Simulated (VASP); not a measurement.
# Si3Os (Fm-3m) in VASP: a series of runs, part 2 of 2

VASP 6.6.1.

## (3) Single point, PBE

This run uses another cell than the first one, of 13.68 Å³/atom.

INCAR reads:

```
PREC = Accurate
ENCUT = 600
EDIFF = 1E-6
ISMEAR = 0
SIGMA = 0.1
LREAL = False
LASPH = True
NELM = 120
ALGO = Normal
ISIF = 2
LWAVE = False
LCHARG = False
GGA = PE
NBANDS = 18
GGA_COMPAT = False
```

KPOINTS reads:

```
Automatic mesh
0
Gamma
  14 14 14
```

POSCAR reads:

```
Si3Os
1.0
    0.0000000000      3.0134779691      3.0134779691
    3.0134779691      0.0000000000      3.0134779691
    3.0134779691      3.0134779691      0.0000000000
Si Os
3 1
Direct
    0.5000000000      0.5000000000      0.5000000000
    0.2500000000      0.2500000000      0.2500000000
    0.7500000000      0.7500000000      0.7500000000
    0.0000000000      0.0000000000      0.0000000000
```

Potentials or basis: VASP PAW PBE potentials, release 64 (Si, Os).

On the command line:

```sh
$ cat potpaw_PBE.64/Si/POTCAR potpaw_PBE.64/Os/POTCAR > POTCAR
$ mpirun -np 1 vasp_std > vasp.out
```

OUTCAR:

```text
PREC = Accurate
   ENCUT = 600
   EDIFF = 1E-6
   ISMEAR = 0
   LREAL = False
   LASPH = True
   NELM = 120
   ISIF = 2
   GGA = PE

 ion  position               nearest neighbor table
   1  0.500  0.500  0.500-   2 2.61   2 2.61   2 2.61   2 2.61   3 2.61   3 2.61   3 2.61   3 2.61
                             4 3.01   4 3.01   4 3.01   4 3.01   4 3.01   4 3.01
   2  0.250  0.250  0.250-   4 2.61   4 2.61   4 2.61   1 2.61   4 2.61   1 2.61   1 2.61   1 2.61
                             3 3.01   3 3.01   3 3.01   3 3.01   3 3.01   3 3.01
   3  0.750  0.750  0.750-   1 2.61   1 2.61   1 2.61   1 2.61   4 2.61   4 2.61   4 2.61   4 2.61
                             2 3.01   2 3.01   2 3.01   2 3.01   2 3.01   2 3.01
   4  0.000  0.000  0.000-   3 2.61   3 2.61   3 2.61   2 2.61   3 2.61   2 2.61   2 2.61   2 2.61
                             1 3.01   1 3.01   1 3.01   1 3.01   1 3.01   1 3.01

  LATTYP: Found a face centered cubic cell.
 ALAT       =     6.0269559382

  Lattice vectors:

 A1 = (   0.0000000000,   3.0134779691,   3.0134779691)
 A2 = (   3.0134779691,   0.0000000000,   3.0134779691)
 A3 = (   3.0134779691,   3.0134779691,   0.0000000000)

Analysis of symmetry for initial positions (statically):
=====================================================================
 Subroutine PRICEL returns:
 Original cell was already a primitive cell.

 Routine SETGRP: Setting up the symmetry group for a
 face centered cubic supercell.

 Subroutine GETGRP returns: Found 48 space group operations
 (whereof 48 operations were pure point group operations)
 out of a pool of 48 trial point group operations.

The static configuration has the point symmetry O_h .

Analysis of symmetry for dynamics (positions and initial velocities):
=====================================================================
 Subroutine PRICEL returns:
 Original cell was already a primitive cell.

 Routine SETGRP: Setting up the symmetry group for a
 face centered cubic supercell.

 Subroutine GETGRP returns: Found 48 space group operations
 (whereof 48 operations were pure point group operations)
 out of a pool of 48 trial point group operations.

The dynamic configuration has the point symmetry O_h .

 Subroutine INISYM returns: Found 48 space group operations
 (whereof 48 operations are pure point group operations),
 and found     1 'primitive' translations

----------------------------------------------------------------------------------------

                                     Primitive cell

  volume of cell :      54.7311

  direct lattice vectors                    reciprocal lattice vectors
     0.000000000  3.013477969  3.013477969    -0.165921240  0.165921240  0.165921240
     3.013477969  0.000000000  3.013477969     0.165921240 -0.165921240  0.165921240
     3.013477969  3.013477969  0.000000000     0.165921240  0.165921240 -0.165921240

  length of vectors
     4.261701414  4.261701414  4.261701414     0.287384017  0.287384017  0.287384017

  position of ions in fractional coordinates (direct lattice)
     0.500000000  0.500000000  0.500000000
     0.250000000  0.250000000  0.250000000
     0.750000000  0.750000000  0.750000000
     0.000000000  0.000000000  0.000000000

  ion indices of the primitive-cell ions
   primitive index   ion index
                 1           1
                 2           2
[... 24 lines left out ...]
 Subroutine IBZKPT returns following result:
 ===========================================

 Found    104 irreducible k-points:

 Following reciprocal coordinates:
            Coordinates               Weight
  0.000000  0.000000  0.000000      1.000000
  0.071429  0.000000  0.000000      8.000000
  0.142857  0.000000  0.000000      8.000000
  0.214286  0.000000  0.000000      8.000000
  0.285714  0.000000  0.000000      8.000000
  0.357143  0.000000  0.000000      8.000000
[... 16 lines left out ...]
  0.214286  0.142857  0.000000     24.000000
  0.285714  0.142857  0.000000     24.000000
 [... further k-points ...]
   k-points           NKPTS =    104   k-points in BZ     NKDIM =    104   number of bands    NBANDS=     18
   number of dos      NEDOS =    301   number of ions     NIONS =      4
   total plane-waves  NPLWV =  46656
   dimension x,y,z NGX =    36 NGY =   36 NGZ =   36
   dimension x,y,z NGXF=    72 NGYF=   72 NGZF=   72
   ions per type =               3   1
   NGX,Y,Z   is equivalent  to a cutoff of  14.04, 14.04, 14.04 a.u.
   NGXF,Y,Z  is equivalent  to a cutoff of  28.09, 28.09, 28.09 a.u.
 SYSTEM =  unknown system
   PREC   = accura    normal or accurate (medium, high low for compatibility)
   ISTART =      0    job   : 0-new  1-cont  2-samecut
   ICHARG =      2    charge: 1-file 2-atom 10-const
   ISPIN  =      1    spin polarized calculation?
   LNONCOLLINEAR =      F non collinear calculations
   LSORBIT =      F    spin-orbit coupling
   LASPH  =      T    aspherical Exc in radial PAW
   ENCUT  =  600.0 eV  44.10 Ry    6.64 a.u.   8.51  8.51  8.51*2*pi/ulx,y,z
   NELM   =    120;   NELMIN=  2; NELMDL= -5     # of ELM steps
   EDIFF  = 0.1E-05   stopping-criterion for ELM
   LREAL  =      F    real-space projection
   EDIFFG = 0.1E-04   stopping-criterion for IOM
   NSW    =      0    number of steps for IOM
   IBRION =     -1    ionic relax: 0-MD 1-quasi-New 2-CG
   NFREE  =      0    steps in history (QN), initial steepest desc. (CG)
   ISIF   =      2    stress and relaxation
   ISYM   =      2    0-nonsym 1-usesym 2-fastsym
   POTIM  = 0.5000    time-step for ionic-motion
   TEBEG  =    0.0;   TEEND  =   0.0 temperature during run
   PSTRESS=    0.0 pullay stress
   NELECT =      20.0000    total number of electrons
   NUPDOWN=      -1.0000    fix difference up-down
   EMIN   =  10.00;   EMAX   =-10.00  energy-range for DOS
   EFERMI =   0.00;   METHOD = LEGACY
   ISMEAR =     0;   SIGMA  =   0.10  broadening in eV -4-tet -1-fermi 0-gaus
   EFERMI_NEDOS =   21; number of points for ismear=-14 and -15
   IALGO  =     38    algorithm
   IMIX   =      4    mixing-type and parameters
     AMIX     =   0.40;   BMIX     =  1.00
     AMIX_MAG =   1.60;   BMIX_MAG =  1.00
  volume/ion in A,a.u.               =      13.68        92.34
  Fermi-wavevector in a.u.,A,eV,Ry     =   1.170416  2.211765 18.638253  1.369873
  Thomas-Fermi vector in A             =   2.306874
   LORBIT       =      0    0 simple, 1 ext, 2 COOP (PROOUT), +10 PAW based schemes
   GGA     = PE    functional components
   LHFCALC =     F    Hartree Fock is set to
   AEXX    =    0.0000 exact exchange contribution
   IVDW    =     0    specifies the selected vdW correction
   LEPSILON=     F    determine dielectric tensor
   LRPA    =     F    only Hartree local field effects (RPA)
 non-spin polarized calculation
 Gauss-broadening in eV      SIGMA  =   0.10
  energy-cutoff  :      600.00
  volume of cell :       54.73
 maximum number of plane-waves:      1850
 NGX is ok and might be reduce to    36
   NGX = 17   NGY = 17   NGZ = 17

 number of electron      19.9999999 magnetization

 Free energy of the ion-electron system (eV)
  ---------------------------------------------------
  ext. energy  EPLUGINS =         0.00000000
  ---------------------------------------------------
  free energy    TOTEN  =       -26.45699984 eV

  energy without entropy =      -26.44816660  energy(sigma->0) =      -26.45258322

 E-fermi :  10.3780     XC(G=0): -12.1210

 val. band max:       10.3775915272   @ k =   0.5000   0.4286   0.0714
 cond. band min:      10.3950420486   @ k =  -0.3571   0.4286   0.2143
 fundamental gap:      0.0174505213
 Fermi energy:        10.3780486058

 k-point     1 :       0.0000    0.0000    0.0000
  band No.  band energies     occupation
      1      -3.7502      2.00000
      2       4.9041      2.00000
      3       4.9041      2.00000
      4       4.9041      2.00000
      5       7.0254      2.00000
      6       7.4637      2.00000
[... 481 lines left out ...]
      5       5.4404      2.00000
      6       7.5116      2.00000
[... 10 lines left out ...]
     17      16.6323      0.00000
     18      18.1600      0.00000

 [... further k-points ...]
[... 5 lines left out ...]
  --------------------------------------------------------------------------------------
  -------------------------------------------------------------------------------------
  Total        0.0634333      0.0634333      0.0634333     -0.0000000     -0.0000000      0.0000000
  in kB        1.8569225      1.8569225      1.8569225     -0.0000000     -0.0000000      0.0000000
  external PRESSURE =       1.8569225 kB  Pullay stress =       0.0000000 kB

 VOLUME and BASIS-vectors are now :
 -----------------------------------------------------------------------------
  energy-cutoff  :      600.00
  volume of cell :       54.73
      direct lattice vectors                 reciprocal lattice vectors
     0.000000000  3.013477969  3.013477969    -0.165921240  0.165921240  0.165921240
     3.013477969  0.000000000  3.013477969     0.165921240 -0.165921240  0.165921240
     3.013477969  3.013477969  0.000000000     0.165921240  0.165921240 -0.165921240

 POSITION                                       TOTAL-FORCE (eV/Angst)
 -----------------------------------------------------------------------------------
      3.01348      3.01348      3.01348         0.000000      0.000000      0.000000
      1.50674      1.50674      1.50674         0.000000      0.000000      0.000000
      4.52022      4.52022      4.52022        -0.000000     -0.000000     -0.000000
      0.00000      0.00000      0.00000         0.000000      0.000000      0.000000
 -----------------------------------------------------------------------------------
    total drift:                               -0.000000      0.000000      0.000000

  FREE ENERGIE OF THE ION-ELECTRON SYSTEM (eV)
  ---------------------------------------------------
  free  energy   TOTEN  =       -26.4569998404 eV

  energy  without entropy=      -26.4481666015  energy(sigma->0) =      -26.45258322
```

stdout:

```text
POSCAR found type information on POSCAR SiOs
 POSCAR found :  2 types and       4 ions
 scaLAPACK will be used
 LDA part: xc-table for (Slater+PW92), standard interpolation
 POSCAR, INCAR and KPOINTS ok, starting setup
 FFT: planning ... GRIDC
 FFT: planning ... GRID_SOFT
 FFT: planning ... GRID
 WAVECAR not read
 entering main loop
```

It took 3.6 min on 1 thread of Intel Xeon (Emerald Rapids), shared host; peak memory 0.28 GiB.

Results:

- Free energy: -26.4570 eV
- Pressure: 0.2 GPa
- Band gap on the k mesh: zero (bands 10 and 11 overlap by 1.45 eV)

Levels at points of the mesh, in eV from the Fermi level:
| k point | band 6 | band 7 | band 8 | band 9 | band 10 | band 11 | band 12 | band 13 | band 14 | band 15 |
| --- | --- | --- | --- | --- | --- | --- | --- | --- | --- | --- |
| (0.00, 0.00, 0.00) | -2.91 | -2.91 | -2.11 | -2.11 | -2.11 | -0.92 | 2.54 | 2.54 | 2.54 | 3.50 |
| (0.50, 0.00, 0.00) | -3.40 | -2.52 | -2.52 | -2.02 | -2.02 | 1.89 | 1.89 | 2.92 | 4.62 | 5.45 |
| (0.50, 0.50, 0.00) | -4.32 | -2.54 | -2.54 | -1.93 | 0.14 | 2.01 | 4.62 | 4.62 | 5.32 | 5.32 |

Caveat: spin-orbit coupling is left out, which moves the levels of the heavy elements.

## (4) Single point, PBE

This run uses another cell than the first one, of 13.67 Å³/atom.

INCAR reads:

```
SYSTEM = Si3Os
PREC     = Accurate       ! precision mode
ENCUT    = 600            ! plane-wave cutoff, eV
EDIFF    = 1E-6           ! SCF threshold, eV
ISMEAR   = 0              ! smearing method
SIGMA    = 0.1            ! smearing width, eV
LREAL    = .False.        ! projectors in reciprocal space
LASPH    = .True.         ! aspherical terms in the spheres
NELM     = 120            ! most SCF steps
ALGO     = Normal         ! electronic algorithm
ISIF     = 2              ! what is computed and relaxed
LWAVE    = .False.        ! write WAVECAR
LCHARG   = .False.        ! write CHGCAR
GGA      = PE             ! functional
NBANDS   = 18             ! bands
GGA_COMPAT= .False.
```

KPOINTS reads:

```
Automatic mesh
0
Gamma
  6 6 6
  0 0 0
```

POSCAR reads:

```
Si3Os
1.0
    0.0000000000      3.0124369077      3.0124369077
    3.0124369077      0.0000000000      3.0124369077
    3.0124369077      3.0124369077      0.0000000000
Si Os
3 1
Direct
    0.5000000000      0.5000000000      0.5000000000
    0.2500000000      0.2500000000      0.2500000000
    0.7500000000      0.7500000000      0.7500000000
    0.0000000000      0.0000000000      0.0000000000
```

Potentials or basis: VASP PAW PBE potentials, release 64 (Si, Os).

On the command line:

```sh
$ cat potpaw_PBE.64/Si/POTCAR potpaw_PBE.64/Os/POTCAR > POTCAR
$ mpirun -np 1 vasp_std > vasp.out
```

OUTCAR:

```text
SYSTEM = Si3Os
   PREC = Accurate
   ENCUT = 600
   EDIFF = 1E-6
   ISMEAR = 0
   LREAL = .False.
   LASPH = .True.
   NELM = 120
   ISIF = 2
   GGA = PE

 ion  position               nearest neighbor table
   1  0.500  0.500  0.500-   2 2.61   3 2.61   2 2.61   2 2.61   2 2.61   3 2.61   3 2.61   3 2.61
                             4 3.01   4 3.01   4 3.01   4 3.01   4 3.01   4 3.01
   2  0.250  0.250  0.250-   1 2.61   4 2.61   4 2.61   4 2.61   4 2.61   1 2.61   1 2.61   1 2.61
                             3 3.01   3 3.01   3 3.01   3 3.01   3 3.01   3 3.01
   3  0.750  0.750  0.750-   1 2.61   4 2.61   1 2.61   1 2.61   1 2.61   4 2.61   4 2.61   4 2.61
                             2 3.01   2 3.01   2 3.01   2 3.01   2 3.01   2 3.01
[... 531 lines left out ...]
  Total       -0.0508449     -0.0508449     -0.0508449     -0.0000000     -0.0000000      0.0000000
  in kB       -1.4899588     -1.4899588     -1.4899588     -0.0000000     -0.0000000      0.0000000
  external PRESSURE =      -1.4899588 kB  Pullay stress =       0.0000000 kB

 VOLUME and BASIS-vectors are now :
 -----------------------------------------------------------------------------
  energy-cutoff  :      600.00
  volume of cell :       54.67
      direct lattice vectors                 reciprocal lattice vectors
     0.000000000  3.012436908  3.012436908    -0.165978580  0.165978580  0.165978580
     3.012436908  0.000000000  3.012436908     0.165978580 -0.165978580  0.165978580
     3.012436908  3.012436908  0.000000000     0.165978580  0.165978580 -0.165978580

 POSITION                                       TOTAL-FORCE (eV/Angst)
 -----------------------------------------------------------------------------------
      3.01244      3.01244      3.01244         0.000000     -0.000000     -0.000000
      1.50622      1.50622      1.50622        -0.000000      0.000000     -0.000000
      4.51866      4.51866      4.51866         0.000000     -0.000000      0.000000
      0.00000      0.00000      0.00000         0.000000     -0.000000     -0.000000
 -----------------------------------------------------------------------------------
    total drift:                               -0.000000      0.000000      0.000000

  FREE ENERGIE OF THE ION-ELECTRON SYSTEM (eV)
  ---------------------------------------------------
  free  energy   TOTEN  =       -26.4915846755 eV

  energy  without entropy=      -26.4834068705  energy(sigma->0) =      -26.48749577
```

It took 17 s on 1 thread of Intel Xeon 8481C, shared host; peak memory 0.2 GiB.

What came out:

```
Free energy            : -26.4916 eV
Pressure               : -0.1 GPa
Band gap on the k mesh : zero (bands 10 and 11 overlap by 1.21 eV)
```

Levels at points of the mesh, in eV from the Fermi level:
| k point | band 7 | band 8 | band 9 | band 10 | band 11 | band 12 | band 13 | band 14 |
| --- | --- | --- | --- | --- | --- | --- | --- | --- |
| (0.00, 0.00, 0.00) | -2.96 | -2.16 | -2.16 | -2.16 | -0.95 | 2.48 | 2.48 | 2.48 |
| (0.50, 0.00, 0.00) | -2.56 | -2.56 | -2.08 | -2.08 | 1.86 | 1.86 | 2.87 | 4.56 |
| (0.50, 0.50, 0.00) | -2.58 | -2.58 | -1.97 | 0.11 | 1.97 | 4.56 | 4.56 | 5.28 |

Caveat: spin-orbit coupling is left out, which moves the levels of the heavy elements.

## (5) Summary

| task | cell | k mesh | gap on the mesh (eV) | pressure (GPa) |
| --- | --- | --- | --- | --- |
| relaxation of cell and atoms | relaxed from a = 4.542 Å, angles 60.0°, 4 atoms | 6 × 6 × 6 | none | -0.1 |
| single point | a = 4.262 Å, angles 60.0°, 4 atoms | 14 × 14 × 14 | none | 0.2 |
| single point | a = 4.260 Å, angles 60.0°, 4 atoms | 6 × 6 × 6 | none | -0.1 |

Alike in all rows: level PBE; potentials or basis VASP PAW PBE potentials, release 64 (Si, Os); no spin polarisation; cutoff (eV) 600; smearing gaussian 0.1 eV.

Caveats: spin-orbit coupling is left out, which moves the levels of the heavy elements; the volume moved by over 15 % at a fixed basis, so the end points are rough (at least some runs).

Absolute energies hang on the potentials; compare differences alone.

The gap in the log of VASP goes by the Fermi energy; the results here count the filled bands.